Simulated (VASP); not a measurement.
# Mg (Im-3m) in VASP: notebook

Runs on Mg. Level: PBEsol. Tasks: single point, relaxation of cell and atoms.

Program: VASP 6.6.1. These are calculated values, not measurements. Logs are shortened: lines on timing, memory, paths and dates and some standing lists are left out, and cuts for length are marked.

### Step 1. The cell of the first run

It takes space group Im-3m (No. 229, cubic). The conventional cell has a = 3.002 Å, b = 3.002 Å, c = 3.002 Å, α = 90.00°, β = 90.00°, γ = 90.00°. Mg (site symmetry m-3m) has 14 Mg at 2.60 to 3.00 Å within 3.4 Å.

This isn't the form of Mg at room conditions, which is hcp.

### Step 2. Single point, PBEsol

The input, INCAR:

```
SYSTEM = Mg
PREC     = Accurate       ! precision mode
ENCUT    = 600            ! plane-wave cutoff, eV
EDIFF    = 1E-6           ! SCF threshold, eV
ISMEAR   = 0              ! smearing method
SIGMA    = 0.1            ! smearing width, eV
LREAL    = .FALSE.        ! projectors in reciprocal space
LASPH    = .TRUE.         ! aspherical terms in the spheres
NELM     = 120            ! most SCF steps
ALGO     = Normal         ! electronic algorithm
ISIF     = 2              ! what is computed and relaxed
LWAVE    = .FALSE.        ! write WAVECAR
LCHARG   = .TRUE.         ! write CHGCAR
GGA      = PS             ! functional
LELF     = .TRUE.         ! ELF
LVHAR    = .TRUE.       
NBANDS   = 7              ! bands
GGA_COMPAT= .FALSE.
```

The input, KPOINTS:

```
regular mesh
0
G
  16 16 16
  0 0 0
```

The input, POSCAR:

```
Mg
1.0
   -1.5012157216      1.5012157216      1.5012157216
    1.5012157216     -1.5012157216      1.5012157216
    1.5012157216      1.5012157216     -1.5012157216
Mg
1
Direct
    0.0000000000      0.0000000000      0.0000000000
```

Potentials or basis: VASP PAW PBE potentials, release 64 (Mg).

Launch:

```sh
$ cat potpaw_PBE.64/Mg/POTCAR > POTCAR
$ mpirun -np 1 vasp_std > vasp.out
```

OUTCAR:

```text
SYSTEM = Mg
   PREC = Accurate
   ENCUT = 600
   EDIFF = 1E-6
   ISMEAR = 0
   LREAL = .FALSE.
   LASPH = .TRUE.
   NELM = 120
   ISIF = 2
   GGA = PS

 ion  position               nearest neighbor table
   1  0.000  0.000  0.000-

  LATTYP: Found a body centered cubic cell.
 ALAT       =     3.0024314432

  Lattice vectors:

 A1 = (  -1.5012157216,   1.5012157216,   1.5012157216)
 A2 = (   1.5012157216,  -1.5012157216,   1.5012157216)
 A3 = (   1.5012157216,   1.5012157216,  -1.5012157216)

Analysis of symmetry for initial positions (statically):
=====================================================================
 Subroutine PRICEL returns:
 Original cell was already a primitive cell.

 Routine SETGRP: Setting up the symmetry group for a
 body centered cubic supercell.

 Subroutine GETGRP returns: Found 48 space group operations
 (whereof 48 operations were pure point group operations)
 out of a pool of 48 trial point group operations.

The static configuration has the point symmetry O_h .

Analysis of symmetry for dynamics (positions and initial velocities):
=====================================================================
 Subroutine PRICEL returns:
 Original cell was already a primitive cell.

 Routine SETGRP: Setting up the symmetry group for a
 body centered cubic supercell.

 Subroutine GETGRP returns: Found 48 space group operations
 (whereof 48 operations were pure point group operations)
 out of a pool of 48 trial point group operations.

The dynamic configuration has the point symmetry O_h .

 Subroutine INISYM returns: Found 48 space group operations
 (whereof 48 operations are pure point group operations),
 and found     1 'primitive' translations

----------------------------------------------------------------------------------------

                                     Primitive cell

  volume of cell :      13.5329

  direct lattice vectors                    reciprocal lattice vectors
    -1.501215722  1.501215722  1.501215722     0.000000000  0.333063392  0.333063392
     1.501215722 -1.501215722  1.501215722     0.333063392  0.000000000  0.333063392
     1.501215722  1.501215722 -1.501215722     0.333063392  0.333063392  0.000000000

  length of vectors
     2.600181903  2.600181903  2.600181903     0.471022766  0.471022766  0.471022766

  position of ions in fractional coordinates (direct lattice)
     0.000000000  0.000000000  0.000000000

  ion indices of the primitive-cell ions
   primitive index   ion index
                 1           1

----------------------------------------------------------------------------------------

 KPOINTS: regular mesh

Automatic generation of k-mesh.
 Grid dimensions read from file:
 generate k-points for:   16   16   16

 Generating k-lattice:

  Cartesian coordinates                     Fractional coordinates (reciprocal lattice)
     0.000000000  0.020816462  0.020816462     0.062500000  0.000000000  0.000000000
     0.020816462  0.000000000  0.020816462     0.000000000  0.062500000  0.000000000
     0.020816462  0.020816462  0.000000000     0.000000000  0.000000000  0.062500000

  Length of vectors
     0.029438923  0.029438923  0.029438923

  Shift w.r.t. Gamma in fractional coordinates (k-lattice)
     0.000000000  0.000000000  0.000000000

 Subroutine IBZKPT returns following result:
 ===========================================

 Found    145 irreducible k-points:

 Following reciprocal coordinates:
            Coordinates               Weight
  0.000000  0.000000  0.000000      1.000000
  0.062500  0.000000  0.000000     12.000000
  0.125000  0.000000  0.000000     12.000000
  0.187500  0.000000  0.000000     12.000000
  0.250000  0.000000  0.000000     12.000000
  0.312500  0.000000  0.000000     12.000000
[... 16 lines left out ...]
  0.187500  0.187500  0.000000     24.000000
  0.250000  0.187500  0.000000     48.000000
 [... further k-points ...]
   k-points           NKPTS =    145   k-points in BZ     NKDIM =    145   number of bands    NBANDS=      7
   number of dos      NEDOS =    301   number of ions     NIONS =      1
   total plane-waves  NPLWV =  13824
   dimension x,y,z NGX =    24 NGY =   24 NGZ =   24
   dimension x,y,z NGXF=    48 NGYF=   48 NGZF=   48
   ions per type =               1
   NGX,Y,Z   is equivalent  to a cutoff of  15.34, 15.34, 15.34 a.u.
   NGXF,Y,Z  is equivalent  to a cutoff of  30.69, 30.69, 30.69 a.u.
 SYSTEM =  Mg
   PREC   = accura    normal or accurate (medium, high low for compatibility)
   ISTART =      0    job   : 0-new  1-cont  2-samecut
   ICHARG =      2    charge: 1-file 2-atom 10-const
   ISPIN  =      1    spin polarized calculation?
   LNONCOLLINEAR =      F non collinear calculations
   LSORBIT =      F    spin-orbit coupling
   LASPH  =      T    aspherical Exc in radial PAW
   ENCUT  =  600.0 eV  44.10 Ry    6.64 a.u.   5.19  5.19  5.19*2*pi/ulx,y,z
   NELM   =    120;   NELMIN=  2; NELMDL= -5     # of ELM steps
   EDIFF  = 0.1E-05   stopping-criterion for ELM
   LREAL  =      F    real-space projection
   EDIFFG = 0.1E-04   stopping-criterion for IOM
   NSW    =      0    number of steps for IOM
   IBRION =     -1    ionic relax: 0-MD 1-quasi-New 2-CG
   NFREE  =      0    steps in history (QN), initial steepest desc. (CG)
   ISIF   =      2    stress and relaxation
   ISYM   =      2    0-nonsym 1-usesym 2-fastsym
   POTIM  = 0.5000    time-step for ionic-motion
   TEBEG  =    0.0;   TEEND  =   0.0 temperature during run
   PSTRESS=    0.0 pullay stress
   NELECT =       2.0000    total number of electrons
   NUPDOWN=      -1.0000    fix difference up-down
   EMIN   =  10.00;   EMAX   =-10.00  energy-range for DOS
   EFERMI =   0.00;   METHOD = LEGACY
   ISMEAR =     0;   SIGMA  =   0.10  broadening in eV -4-tet -1-fermi 0-gaus
   EFERMI_NEDOS =   21; number of points for ismear=-14 and -15
   IALGO  =     38    algorithm
   IMIX   =      4    mixing-type and parameters
     AMIX     =   0.40;   BMIX     =  1.00
     AMIX_MAG =   1.60;   BMIX_MAG =  1.00
  volume/ion in A,a.u.               =      13.53        91.32
  Fermi-wavevector in a.u.,A,eV,Ry     =   0.865542  1.635638 10.192992  0.749164
  Thomas-Fermi vector in A             =   1.983801
   LORBIT       =      0    0 simple, 1 ext, 2 COOP (PROOUT), +10 PAW based schemes
   GGA     = PS    functional components
   LHFCALC =     F    Hartree Fock is set to
   AEXX    =    0.0000 exact exchange contribution
   IVDW    =     0    specifies the selected vdW correction
   LEPSILON=     F    determine dielectric tensor
   LRPA    =     F    only Hartree local field effects (RPA)
 non-spin polarized calculation
 Gauss-broadening in eV      SIGMA  =   0.10
  energy-cutoff  :      600.00
  volume of cell :       13.53
 maximum number of plane-waves:       466
 NGX is ok and might be reduce to    24

 number of electron       2.0000000 magnetization

 Free energy of the ion-electron system (eV)
  ---------------------------------------------------
  ext. energy  EPLUGINS =         0.00000000
  ---------------------------------------------------
  free energy    TOTEN  =        -0.76651596 eV

  energy without entropy =       -0.76500189  energy(sigma->0) =       -0.76575893

 E-fermi :   6.0704     XC(G=0): -10.3812

 val. band max:        6.0268583081   @ k =  -0.3750  -0.4375   0.1875
 cond. band min:       6.1073283448   @ k =   0.3750   0.1875   0.0625
 fundamental gap:      0.0804700367
 Fermi energy:         6.0703757550

 k-point     1 :       0.0000    0.0000    0.0000
  band No.  band energies     occupation
      1      -3.4755      2.00000
      2      23.0670      0.00000
      3      23.0670      0.00000
      4      23.0670      0.00000
      5      25.7640      0.00000
      6      25.7640      0.00000
      7      27.4857      0.00000

 k-point     2 :       0.0625    0.0000    0.0000
  band No.  band energies     occupation
      1      -3.3439      2.00000
      2      21.8252      0.00000
      3      22.3656      0.00000
      4      22.8922      0.00000
      5      24.7419      0.00000
      6      24.9268      0.00000
      7      28.3383      0.00000

 k-point     3 :       0.1250    0.0000    0.0000
  band No.  band energies     occupation
      1      -2.9509      2.00000
      2      19.0999      0.00000
      3      21.0696      0.00000
      4      22.4656      0.00000
      5      23.7320      0.00000
      6      24.4967      0.00000
      7      29.2629      0.00000

 k-point     4 :       0.1875    0.0000    0.0000
  band No.  band energies     occupation
      1      -2.3021      2.00000
      2      16.2605      0.00000
      3      19.7999      0.00000
      4      21.9553      0.00000
      5      22.6737      0.00000
      6      24.3789      0.00000
      7      29.5283      0.00000

 k-point     5 :       0.2500    0.0000    0.0000
  band No.  band energies     occupation
      1      -1.4066      2.00000
      2      13.5571      0.00000
      3      18.7104      0.00000
      4      21.4735      0.00000
      5      21.8063      0.00000
      6      24.1139      0.00000
      7      29.9263      0.00000

 k-point     6 :       0.3125    0.0000    0.0000
  band No.  band energies     occupation
      1      -0.2767      2.00000
      2      11.0321      0.00000
      3      17.8453      0.00000
      4      21.0748      0.00000
      5      21.1372      0.00000
      6      23.7194      0.00000
      7      30.6918      0.00000

 k-point     7 :       0.3750    0.0000    0.0000
  band No.  band energies     occupation
      1       1.0697      2.00000
      2       8.6995      0.00000
      3      17.2209      0.00000
      4      20.6642      0.00000
      5      20.7822      0.00000
      6      23.3239      0.00000
      7      31.1713      0.00000
[... 121 lines left out ...]
 k-point    20 :       0.3125    0.1250    0.0000
  band No.  band energies     occupation
      1       1.4298      2.00000
      2       8.9685      0.00000
      3      14.4738      0.00000
      4      19.6547      0.00000
      5      22.2991      0.00000
      6      26.3204      0.00000
      7      28.9905      0.00000

 k-point    21 :       0.3750    0.1250    0.0000
  band No.  band energies     occupation
      1       2.9381      2.00000
      2       6.9006      0.00000
      3      14.1156      0.00000
      4      19.3748      0.00000
      5      22.0564      0.00000
      6      26.2827      0.00000
      7      29.5214      0.00000

 k-point    22 :       0.4375    0.1250   -0.0000
  band No.  band energies     occupation
      1       4.1425      2.00000
      2       5.5096      2.00000
      3      13.9967      0.00000
      4      19.2796      0.00000
      5      21.9727      0.00000
      6      26.2504      0.00000
      7      29.8117      0.00000

 k-point    23 :       0.1875    0.1875    0.0000
  band No.  band energies     occupation
      1      -0.0293      2.00000
      2      12.1350      0.00000
      3      14.0785      0.00000
      4      19.9720      0.00000
      5      23.3324      0.00000
      6      26.2656      0.00000
      7      29.9455      0.00000

 k-point    24 :       0.2500    0.1875    0.0000
  band No.  band energies     occupation
      1       1.1901      2.00000
      2      10.2331      0.00000
      3      12.9603      0.00000
      4      19.3916      0.00000
      5      23.3781      0.00000
      6      26.6854      0.00000
      7      29.7846      0.00000

 [... further k-points ...]

------------------------ aborting loop because EDIFF is reached ----------------------------------------

  FORCE on cell =-STRESS in cart. coord.  units (eV):
  Direction    XX          YY          ZZ          XY          YZ          ZX
  --------------------------------------------------------------------------------------
  -------------------------------------------------------------------------------------
  Total        4.2861775      4.2861775      4.2861775     -0.0000000     -0.0000000      0.0000000
  in kB      507.4478624    507.4478624    507.4478624     -0.0000000     -0.0000000      0.0000000
  external PRESSURE =     507.4478624 kB  Pullay stress =       0.0000000 kB

 VOLUME and BASIS-vectors are now :
 -----------------------------------------------------------------------------
  energy-cutoff  :      600.00
  volume of cell :       13.53
      direct lattice vectors                 reciprocal lattice vectors
    -1.501215722  1.501215722  1.501215722     0.000000000  0.333063392  0.333063392
     1.501215722 -1.501215722  1.501215722     0.333063392  0.000000000  0.333063392
     1.501215722  1.501215722 -1.501215722     0.333063392  0.333063392  0.000000000

 POSITION                                       TOTAL-FORCE (eV/Angst)
 -----------------------------------------------------------------------------------
      0.00000      0.00000      0.00000        -0.000000     -0.000000      0.000000
 -----------------------------------------------------------------------------------
    total drift:                                0.000000      0.000000      0.000000

  FREE ENERGIE OF THE ION-ELECTRON SYSTEM (eV)
  ---------------------------------------------------
  free  energy   TOTEN  =        -0.7665159649 eV

  energy  without entropy=       -0.7650018854  energy(sigma->0) =       -0.76575893
```

Wall time 18 s (1 thread of Intel Xeon (Emerald Rapids), shared host); peak memory 0.15 GiB.

Results:

| Quantity | Value |
| --- | --- |
| Free energy | -0.7665 eV |
| Pressure | 50.7 GPa |
| Band gap on the k mesh | zero (bands 1 and 2 overlap by 4.86 eV) |

Caveat: the cell stands under pressure; the PAW data sets were made with another functional, which shifts forces and pressure a little.

### Step 3. Single point, PBEsol

This run uses another cell than the first one, of 12.13 Å³/atom.

The input, INCAR:

```
SYSTEM = Mg
  PREC = Accurate
  ENCUT = 600
  EDIFF = 1E-6
  ISMEAR = 0
  SIGMA = 0.1
  LREAL = .False.
  LASPH = .True.
  NELM = 120
  ALGO = Normal
  ISIF = 2
  LWAVE = .False.
  LCHARG = .False.
  GGA = PS
  NBANDS = 7
  GGA_COMPAT = .False.
```

The input, KPOINTS:

```
Automatic mesh
0
Gamma
  20 20 20
  0 0 0
```

The input, POSCAR:

```
Mg
1.0
   -1.4474650232      1.4474650232      1.4474650232
    1.4474650232     -1.4474650232      1.4474650232
    1.4474650232      1.4474650232     -1.4474650232
Mg
1
Direct
    0.0000000000      0.0000000000      0.0000000000
```

Potentials or basis: VASP PAW PBE potentials, release 64 (Mg).

Launch:

```sh
$ cat potpaw_PBE.64/Mg/POTCAR > POTCAR
$ mpirun -np 1 vasp_std > vasp.out
```

It took 22 s on 1 thread of Intel Xeon 8481C, shared host; peak memory 0.15 GiB.

It converged, with:

```yaml
Free_energy: -0.2187 eV
Pressure: 76.4 GPa
Band_gap_on_the_k_mesh: zero (bands 1 and 2 overlap by 4.79 eV)
```

Levels at points of the mesh, in eV from the Fermi level:
| k point | band 1 | band 2 | band 3 | band 4 |
| --- | --- | --- | --- | --- |
| (0.00, 0.00, 0.00) | -10.19 | 17.90 | 17.90 | 17.90 |
| (0.50, 0.00, 0.00) | -2.42 | -0.97 | 11.05 | 15.15 |
| (0.50, 0.50, 0.50) | 3.82 | 3.82 | 6.46 | 6.46 |

Caveat: the cell stands under pressure; the PAW data sets were made with another functional, which shifts forces and pressure a little.

### Step 4. Relaxation of cell and atoms, PBEsol, target pressure 30 GPa, at which the enthalpy is minimised

This run uses another cell than the first one, of 15.30 Å³/atom.

The input, INCAR:

```
SYSTEM = Mg
PREC     = Accurate       ! precision mode
ENCUT    = 600            ! plane-wave cutoff, eV
EDIFF    = 1E-7           ! SCF threshold, eV
ISMEAR   = 0              ! smearing method
SIGMA    = 0.1            ! smearing width, eV
LREAL    = .False.        ! projectors in reciprocal space
LASPH    = .True.         ! aspherical terms in the spheres
NELM     = 120            ! most SCF steps
ALGO     = Normal         ! electronic algorithm
ISIF     = 3              ! what is computed and relaxed
LWAVE    = .False.        ! write WAVECAR
LCHARG   = .False.        ! write CHGCAR
GGA      = PS             ! functional
IBRION   = 2              ! ionic algorithm
NSW      = 70             ! ionic steps
EDIFFG   = -0.004         ! ionic threshold
PSTRESS  = 300.0        
GGA_COMPAT= .False.      
NELMIN   = 4
```

The input, KPOINTS:

```
regular mesh
0
Gamma
  20 20 20
  0 0 0
```

The input, POSCAR:

```
Mg
1.0
   -1.5637734509      1.5637734509      1.5637734509
    1.5637734509     -1.5637734509      1.5637734509
    1.5637734509      1.5637734509     -1.5637734509
Mg
1
Direct
    0.0000000000      0.0000000000      0.0000000000
```

Launch:

```sh
$ cat potpaw_PBE.64/Mg/POTCAR > POTCAR
$ mpirun -np 1 vasp_std > vasp.out
```

Run time: 18 s. Hardware: 1 thread of Intel Xeon (Emerald Rapids), shared host; peak memory 0.17 GiB.

Results (log left out):

```yaml
Free_energy: -1.2118 eV
Relaxed_volume: 15.33 Å³/atom
Relaxed_cell: a = 2.711 Å, b = 2.711 Å, c = 2.711 Å, α = 109.47°, β = 109.47°, γ = 109.47°
Space_group_after_relaxing_to_0.1_Å: Im-3m (No. 229)
Energy_change_on_relaxing_the_run_minimises_the_enthalpy: -6.9 meV/atom
Ionic_steps: 3
Pressure_after_relaxing: 30.0 GPa
Band_gap_on_the_k_mesh: zero (bands 1 and 2 overlap by 4.90 eV)
```

Step by step:
| step | energy change (eV) | largest force (eV/Å) | pressure (GPa) | volume (Å³) |
| --- | --- | --- | --- | --- |
| 1 | 0.0000 | 0.0000 | 30.33 | 15.30 |
| 2 | -0.0132 | 0.0000 | 29.70 | 15.37 |
| 3 | -0.0069 | 0.0000 | 30.00 | 15.33 |

Final structure:
```
Mg
1.0
    -1.56502    1.56502    1.56502
     1.56502   -1.56502    1.56502
     1.56502    1.56502   -1.56502
Mg
1
Direct
  0.00000 0.00000 0.00000
```

Levels at points of the mesh, in eV from the Fermi level:
| k point | band 1 | band 2 | band 3 | band 4 |
| --- | --- | --- | --- | --- |
| (0.00, 0.00, 0.00) | -8.95 | 15.89 | 15.89 | 15.89 |
| (0.50, 0.00, 0.00) | -2.15 | -0.96 | 10.08 | 12.97 |
| (0.50, 0.50, 0.50) | 3.94 | 3.94 | 5.25 | 5.25 |

Caveat: the cell is relaxed towards a set pressure, so the run minimises the enthalpy, not the energy; the PAW data sets were made with another functional, which shifts forces and pressure a little.

(Part 1 of 2 ends here.)

The gap in the log of VASP goes by the Fermi energy; the results here count the filled bands.